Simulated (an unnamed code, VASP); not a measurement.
Two plane-wave programs on Rh

Contents of INCAR:

```
  PREC = Accurate
  ENCUT = 520
  EDIFF = 1E-6
  ISMEAR = 0
  SIGMA = 0.15
  LREAL = False
  LASPH = True
  NELM = 60
  ALGO = Fast
  ISIF = 2
  LWAVE = False
  LCHARG = False
  GGA = PE
  NBANDS = 14
```

Contents of KPOINTS:

```
regular mesh
0
Gamma
  30 30 30
```

POSCAR

```
Rh
1.0
    0.0000000000      1.8840734706      1.9782771441
    1.8840734706      0.0000000000      1.9782771441
    1.8840734706      1.8840734706      0.0000000000
Rh
1
Direct
    0.0000000000      0.0000000000      0.0000000000
```

Input for the unnamed code:

```yaml
crystal:
  lattice:
    - [0.0, 1.8840734706, 1.9782771441]
    - [1.8840734706, 0.0, 1.9782771441]
    - [1.8840734706, 1.8840734706, 0.0]
  atoms:
    - { symbol: Rh, position: [0.0, 0.0, 0.0] }
basis:
  ecutwfc: 420
kpoints:
  mp_grid: { grid: [30, 30, 30] }
hamiltonian:
  xc: pbe
scf:
  occupations: { method: gaussian, width: 0.15 }
output:
  forces: true
  stress: true
  eigenvalues: true
```

Alike in both runs: task single point; functional PBE; k mesh 30 × 30 × 30; occupations gaussian, width 0.15 eV; no spin polarisation.

```csv
,VASP,unnamed code
version,VASP 6.6.1,unnamed code
potentials or method,"VASP PAW PBE potentials, release 64 (Rh_pv)","scalar-relativistic, plane waves, PAW"
plane-wave cutoff (eV),520,420
valence electrons in the cell,15,17
```

The unnamed code gave:

```
gap on the k mesh at the Fermi level (eV)                     : none
pressure (GPa)                                                : 0.5
traceless stress, the component that is largest in VASP (GPa) : -7.80
```

Question: What did VASP give for the same quantities?

Answer: gap on the k mesh at the Fermi level (eV): none; pressure (GPa): 0.5; traceless stress, the component that is largest in VASP (GPa): -7.78.

A gap of «none» marks a metal or a gap that the smearing closes. VASP's potentials hold 15 valence electrons a cell and the unnamed code's 17, so a difference there can come from the potentials and not from the codes.

How long it took:

- unnamed code: 21 s of wall time on 1 thread of an Arm Neoverse V1, started by `dft run input.yaml --threads 1 --pin off --max-ram 2560MiB --backend cpu --events-out ev --progress --plain --runs-dir out`.

Each run was timed once on a host shared with other jobs, which can slow it. A time includes anything else that the run computed. The unnamed code was a development build. These times show the scale of the cost.
